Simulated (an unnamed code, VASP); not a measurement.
**One calculation of Na, two programs**

File INCAR:

```
SYSTEM = Na
PREC = Accurate ; ENCUT = 520
EDIFF = 1E-7 ; ISMEAR = -1
SIGMA = 0.05 ; LREAL = .FALSE.
LASPH = .TRUE. ; NELM = 60
ALGO = Normal ; ISIF = 2
LWAVE = .FALSE. ; LCHARG = .TRUE.
GGA = PE ; LELF = .TRUE.
LVHAR = .TRUE. ; NBANDS = 10
```

File KPOINTS:

```
Automatic mesh
0
G
  12 12 12
  0 0 0
```

Contents of POSCAR:

```
Na
1.0
   -2.1598500000      2.1175000000      2.1175000000
    2.1175000000     -2.1598500000      2.1175000000
    2.1175000000      2.1175000000     -2.1598500000
Na
1
Direct
    0.0000000000      0.0000000000      0.0000000000
```

Input for the unnamed code:

```yaml
crystal:
  lattice:
    - [-2.15985, 2.1175, 2.1175]
    - [2.1175, -2.15985, 2.1175]
    - [2.1175, 2.1175, -2.15985]
  atoms:
    - { symbol: Na, position: [0.0, 0.0, 0.0] }
kpoints:
  mp_grid: { grid: [12, 12, 12] }
  band_path:
    path:
      - [0.0, 0.0, 0.0]
      - [0.0, 0.0, 0.5]
      - [-0.5, 0.5, 0.5]
      - [-0.7548769728, 0.2451230272, 0.2451230272]
      - [0.2451230272, 0.2451230272, 0.2451230272]
      - [0.0, 0.0, 0.0]
      - [-0.5, 0.0, 0.5]
    npoints: 5
scf:
  occupations: { method: fermi_dirac, width: 0.05 }
hamiltonian:
  xc: pbe
  pseudopotentials: { kind: all_electron, lapw: { basis_error: 0.00025 } }
output:
  forces: true
  stress: true
  eigenvalues: true
```

Change from the starting cell: equal xy, yz and zx shear strains of -2 %.

Alike in both runs: task single point; functional PBE; k mesh 12 × 12 × 12; occupations fermi-dirac, width 0.05 eV; no spin polarisation.

|  | VASP | unnamed code |
| --- | --- | --- |
| version | VASP 6.6.1 | unnamed code |
| potentials or method | VASP PAW PBE potentials, release 64 (Na_pv), cutoff 520 eV | all-electron LAPW, scalar-relativistic |

```tsv
	VASP	unnamed code	unnamed code less VASP
pressure (GPa)	-0.2	-0.2	+0.01
traceless stress, the component that is largest in VASP (GPa)	0.09	0.09	-0.001
```

The unnamed code ran all-electron here, and VASP with PAW potentials.

Run times:

- unnamed code: 5.5 s of wall time on 1 thread of an AMD EPYC 7B13 (Zen 3), started by `dft run input.yaml --threads 1 --pin off --max-ram 3072MiB --backend cpu --events-out ev --progress --plain --runs-dir out`.

Each run was timed once on a shared host, so it is rough. A run may also have computed things that aren't shown. The unnamed code was a development build.
